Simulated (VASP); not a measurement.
# Cs (Pm-3n) in VASP: single point with PBEsol

Aim: the single point of Cs with PBEsol.

Program: VASP 6.6.1. These are calculated values, not measurements. Logs are shortened: lines on timing, memory, paths and dates and some standing lists are left out, and cuts for length are marked.

**1. The cell of the first run**

The structure is cubic, space group Pm-3n (No. 223). The conventional cell has a = 9.596 Å, b = 9.596 Å, c = 9.596 Å, α = 90.00°, β = 90.00°, γ = 90.00°.

**2. Single point, PBEsol**

Contents of INCAR:

```
SYSTEM = Cs
PREC     = Accurate       ! precision mode
ENCUT    = 520            ! plane-wave cutoff, eV
EDIFF    = 1E-6           ! SCF threshold, eV
ISMEAR   = -1             ! smearing method
SIGMA    = 0.1            ! smearing width, eV
LREAL    = .False.        ! projectors in reciprocal space
LASPH    = .True.         ! aspherical terms in the spheres
NELM     = 100            ! most SCF steps
ALGO     = Normal         ! electronic algorithm
ISIF     = 2              ! what is computed and relaxed
LWAVE    = .False.        ! write WAVECAR
LCHARG   = .True.         ! write CHGCAR
GGA      = PS             ! functional
LELF     = .True.         ! ELF
LVHAR    = .True.       
NBANDS   = 46             ! bands
```

Contents of KPOINTS:

```
Automatic mesh
0
Gamma
  4 4 4
  0 0 0
```

Contents of POSCAR:

```
Cs
1.0
    9.5958393591      0.0000000000      0.0000000000
    0.0000000000      9.5958393591      0.0000000000
    0.0000000000      0.0000000000      9.5958393591
Cs
8
Direct
    0.0000000000      0.0000000000      0.0000000000
    0.5000000000      0.5000000000      0.5000000000
    0.2500000000      0.0000000000      0.5000000000
    0.7500000000      0.0000000000      0.5000000000
    0.5000000000      0.2500000000      0.0000000000
    0.5000000000      0.7500000000      0.0000000000
    0.0000000000      0.5000000000      0.2500000000
    0.0000000000      0.5000000000      0.7500000000
```

Potentials or basis: VASP PAW PBE potentials, release 64 (Cs_sv).

Command:

```
$ cat potpaw_PBE.64/Cs_sv/POTCAR > POTCAR
$ mpirun -np 1 vasp_std > vasp.out
```

OUTCAR:

```text
SYSTEM = Cs
   PREC = Accurate
   ENCUT = 520
   EDIFF = 1E-6
   ISMEAR = -1
   LREAL = .False.
   LASPH = .True.
   NELM = 100
   ISIF = 2
   GGA = PS

 ion  position               nearest neighbor table
   1  0.000  0.000  0.000-
   2  0.500  0.500  0.500-
   3  0.250  0.000  0.500-
   4  0.750  0.000  0.500-
   5  0.500  0.250  0.000-
   6  0.500  0.750  0.000-
   7  0.000  0.500  0.250-
   8  0.000  0.500  0.750-

  LATTYP: Found a simple cubic cell.
 ALAT       =     9.5958393591

  Lattice vectors:

 A1 = (   9.5958393591,   0.0000000000,   0.0000000000)
 A2 = (   0.0000000000,   9.5958393591,   0.0000000000)
 A3 = (   0.0000000000,   0.0000000000,   9.5958393591)

Analysis of symmetry for initial positions (statically):
=====================================================================
 Subroutine PRICEL returns:
 Original cell was already a primitive cell.

 Routine SETGRP: Setting up the symmetry group for a
 simple cubic supercell.

 Subroutine GETGRP returns: Found 48 space group operations
 (whereof 24 operations were pure point group operations)
 out of a pool of 48 trial point group operations.

The static configuration has the point symmetry T_h .
 The point group associated with its full space group is O_h .

Analysis of symmetry for dynamics (positions and initial velocities):
=====================================================================
 Subroutine PRICEL returns:
 Original cell was already a primitive cell.

 Routine SETGRP: Setting up the symmetry group for a
 simple cubic supercell.

 Subroutine GETGRP returns: Found 48 space group operations
 (whereof 24 operations were pure point group operations)
 out of a pool of 48 trial point group operations.

The dynamic configuration has the point symmetry T_h .
 The point group associated with its full space group is O_h .

 Subroutine INISYM returns: Found 48 space group operations
 (whereof 24 operations are pure point group operations),
 and found     1 'primitive' translations

----------------------------------------------------------------------------------------

                                     Primitive cell

  volume of cell :     883.5862

  direct lattice vectors                    reciprocal lattice vectors
     9.595839359  0.000000000  0.000000000     0.104211832  0.000000000  0.000000000
     0.000000000  9.595839359  0.000000000     0.000000000  0.104211832  0.000000000
     0.000000000  0.000000000  9.595839359     0.000000000  0.000000000  0.104211832

  length of vectors
     9.595839359  9.595839359  9.595839359     0.104211832  0.104211832  0.104211832

  position of ions in fractional coordinates (direct lattice)
     0.000000000  0.000000000  0.000000000
     0.500000000  0.500000000  0.500000000
     0.250000000  0.000000000  0.500000000
     0.750000000  0.000000000  0.500000000
     0.500000000  0.250000000  0.000000000
     0.500000000  0.750000000  0.000000000
     0.000000000  0.500000000  0.250000000
     0.000000000  0.500000000  0.750000000

  ion indices of the primitive-cell ions
   primitive index   ion index
                 1           1
                 2           2
                 3           3
                 4           4
                 5           5
                 6           6
                 7           7
                 8           8

----------------------------------------------------------------------------------------

 KPOINTS: Automatic mesh

Automatic generation of k-mesh.
 Grid dimensions read from file:
 generate k-points for:    4    4    4

 Generating k-lattice:

  Cartesian coordinates                     Fractional coordinates (reciprocal lattice)
     0.026052958  0.000000000  0.000000000     0.250000000  0.000000000  0.000000000
     0.000000000  0.026052958  0.000000000     0.000000000  0.250000000  0.000000000
     0.000000000  0.000000000  0.026052958     0.000000000  0.000000000  0.250000000

  Length of vectors
     0.026052958  0.026052958  0.026052958

  Shift w.r.t. Gamma in fractional coordinates (k-lattice)
     0.000000000  0.000000000  0.000000000

 Subroutine IBZKPT returns following result:
 ===========================================

 Found     10 irreducible k-points:

 Following reciprocal coordinates:
            Coordinates               Weight
  0.000000  0.000000  0.000000      1.000000
  0.250000  0.000000  0.000000      6.000000
  0.500000  0.000000  0.000000      3.000000
  0.250000  0.250000  0.000000     12.000000
  0.500000  0.250000  0.000000     12.000000
  0.500000  0.500000  0.000000      3.000000
  0.250000  0.250000  0.250000      8.000000
  0.500000  0.250000  0.250000     12.000000
  0.500000  0.500000  0.250000      6.000000
  0.500000  0.500000  0.500000      1.000000
   k-points           NKPTS =     10   k-points in BZ     NKDIM =     10   number of bands    NBANDS=     46
   number of dos      NEDOS =    301   number of ions     NIONS =      8
   total plane-waves  NPLWV = 373248
   dimension x,y,z NGX =    72 NGY =   72 NGZ =   72
   dimension x,y,z NGXF=   144 NGYF=  144 NGZF=  144
   ions per type =               8
   NGX,Y,Z   is equivalent  to a cutoff of  12.47, 12.47, 12.47 a.u.
   NGXF,Y,Z  is equivalent  to a cutoff of  24.95, 24.95, 24.95 a.u.
 SYSTEM =  Cs
   PREC   = accura    normal or accurate (medium, high low for compatibility)
   ISTART =      0    job   : 0-new  1-cont  2-samecut
   ICHARG =      2    charge: 1-file 2-atom 10-const
   ISPIN  =      1    spin polarized calculation?
   LNONCOLLINEAR =      F non collinear calculations
   LSORBIT =      F    spin-orbit coupling
   LASPH  =      T    aspherical Exc in radial PAW
   ENCUT  =  520.0 eV  38.22 Ry    6.18 a.u.  17.84 17.84 17.84*2*pi/ulx,y,z
   NELM   =    100;   NELMIN=  2; NELMDL= -5     # of ELM steps
   EDIFF  = 0.1E-05   stopping-criterion for ELM
   LREAL  =      F    real-space projection
   EDIFFG = 0.1E-04   stopping-criterion for IOM
   NSW    =      0    number of steps for IOM
   IBRION =     -1    ionic relax: 0-MD 1-quasi-New 2-CG
   NFREE  =      0    steps in history (QN), initial steepest desc. (CG)
   ISIF   =      2    stress and relaxation
   ISYM   =      2    0-nonsym 1-usesym 2-fastsym
   POTIM  = 0.5000    time-step for ionic-motion
   TEBEG  =    0.0;   TEEND  =   0.0 temperature during run
   PSTRESS=    0.0 pullay stress
   NELECT =      72.0000    total number of electrons
   NUPDOWN=      -1.0000    fix difference up-down
   EMIN   =  10.00;   EMAX   =-10.00  energy-range for DOS
   EFERMI =   0.00;   METHOD = LEGACY
   ISMEAR =    -1;   SIGMA  =   0.10  broadening in eV -4-tet -1-fermi 0-gaus
   EFERMI_NEDOS =   21; number of points for ismear=-14 and -15
   IALGO  =     38    algorithm
   IMIX   =      4    mixing-type and parameters
     AMIX     =   0.40;   BMIX     =  1.00
     AMIX_MAG =   1.60;   BMIX_MAG =  1.00
  volume/ion in A,a.u.               =     110.45       745.34
  Fermi-wavevector in a.u.,A,eV,Ry     =   0.709746  1.341225  6.853782  0.503739
  Thomas-Fermi vector in A             =   1.796409
   LORBIT       =      0    0 simple, 1 ext, 2 COOP (PROOUT), +10 PAW based schemes
   GGA     = PS    functional components
   LHFCALC =     F    Hartree Fock is set to
   AEXX    =    0.0000 exact exchange contribution
   IVDW    =     0    specifies the selected vdW correction
   LEPSILON=     F    determine dielectric tensor
   LRPA    =     F    only Hartree local field effects (RPA)
 non-spin polarized calculation
  energy-cutoff  :      520.00
  volume of cell :      883.59
 maximum number of plane-waves:     23847
 NGX is ok and might be reduce to    72

 number of electron      72.0000004 magnetization

 Free energy of the ion-electron system (eV)
  ---------------------------------------------------
  ext. energy  EPLUGINS =         0.00000000
  ---------------------------------------------------
  free energy    TOTEN  =        -7.63001175 eV

  energy without entropy =       -7.31747122  energy(sigma->0) =       -7.47374148

 E-fermi :   0.4673     XC(G=0):  -5.5796

 val. band max:        0.4499492644   @ k =   0.2500   0.0000   0.0000
 cond. band min:       0.4686110037   @ k =   0.2500   0.0000   0.0000
 fundamental gap:      0.0186617392
 Fermi energy:         0.4673220554

 k-point     1 :       0.0000    0.0000    0.0000
  band No.  band energies     occupation
      1     -23.3570      2.00000
      2     -23.3527      2.00000
      3     -23.3527      2.00000
      4     -23.3479      2.00000
      5     -23.3457      2.00000
      6     -23.3418      2.00000
[... 38 lines left out ...]
     45       1.4106      0.00016
     46       1.5922      0.00003

 k-point     2 :       0.2500    0.0000    0.0000
  band No.  band energies     occupation
      1     -23.3560      2.00000
      2     -23.3530      2.00000
      3     -23.3516      2.00000
      4     -23.3480      2.00000
      5     -23.3459      2.00000
      6     -23.3433      2.00000
[... 38 lines left out ...]
     45       1.5527      0.00004
     46       1.5528      0.00004

 k-point     3 :       0.5000    0.0000    0.0000
  band No.  band energies     occupation
      1     -23.3542      2.00000
      2     -23.3542      2.00000
      3     -23.3489      2.00000
      4     -23.3489      2.00000
      5     -23.3458      2.00000
      6     -23.3458      2.00000
[... 332 lines left out ...]
     45       1.7778      0.00000
     46       1.7782      0.00000

 k-point    10 :       0.5000    0.5000    0.5000
  band No.  band energies     occupation
      1     -23.3479      2.00000
      2     -23.3479      2.00000
      3     -23.3476      2.00000
      4     -23.3476      2.00000
      5     -23.3476      2.00000
      6     -23.3476      2.00000
[... 38 lines left out ...]
     45       1.9530      0.00000
     46       1.9536      0.00000

------------------------ aborting loop because EDIFF is reached ----------------------------------------

  FORCE on cell =-STRESS in cart. coord.  units (eV):
  Direction    XX          YY          ZZ          XY          YZ          ZX
  --------------------------------------------------------------------------------------
  -------------------------------------------------------------------------------------
  Total       -0.1086689     -0.1086689     -0.1086689     -0.0000000      0.0000000     -0.0000000
  in kB       -0.1970457     -0.1970457     -0.1970457     -0.0000000      0.0000000     -0.0000000
  external PRESSURE =      -0.1970457 kB  Pullay stress =       0.0000000 kB

 VOLUME and BASIS-vectors are now :
 -----------------------------------------------------------------------------
  energy-cutoff  :      520.00
  volume of cell :      883.59
      direct lattice vectors                 reciprocal lattice vectors
     9.595839359  0.000000000  0.000000000     0.104211832  0.000000000  0.000000000
     0.000000000  9.595839359  0.000000000     0.000000000  0.104211832  0.000000000
     0.000000000  0.000000000  9.595839359     0.000000000  0.000000000  0.104211832

 POSITION                                       TOTAL-FORCE (eV/Angst)
 -----------------------------------------------------------------------------------
      0.00000      0.00000      0.00000        -0.000000      0.000000     -0.000000
      4.79792      4.79792      4.79792        -0.000000      0.000000     -0.000000
      2.39896      0.00000      4.79792        -0.000000     -0.000000     -0.000000
      7.19688      0.00000      4.79792         0.000000     -0.000000      0.000000
      4.79792      2.39896      0.00000        -0.000000     -0.000000      0.000000
      4.79792      7.19688      0.00000         0.000000      0.000000     -0.000000
      0.00000      4.79792      2.39896        -0.000000      0.000000     -0.000000
      0.00000      4.79792      7.19688        -0.000000      0.000000      0.000000
 -----------------------------------------------------------------------------------
    total drift:                                0.000000      0.000000      0.000000

  FREE ENERGIE OF THE ION-ELECTRON SYSTEM (eV)
  ---------------------------------------------------
  free  energy   TOTEN  =        -7.6300117533 eV

  energy  without entropy=       -7.3174712163  energy(sigma->0) =       -7.47374148
```

Run time: 6.7 min. Hardware: 1 thread of Intel Xeon 8481C, shared host; peak memory 0.83 GiB.

What came out:

- Free energy: -7.6300 eV
- Pressure: 0.0 GPa
- Band gap on the k mesh: zero (bands 36 and 37 overlap by 0.38 eV)

Caveat: the PAW data sets were made with another functional, which shifts forces and pressure a little; spin-orbit coupling is left out, which moves the levels of the heavy elements.
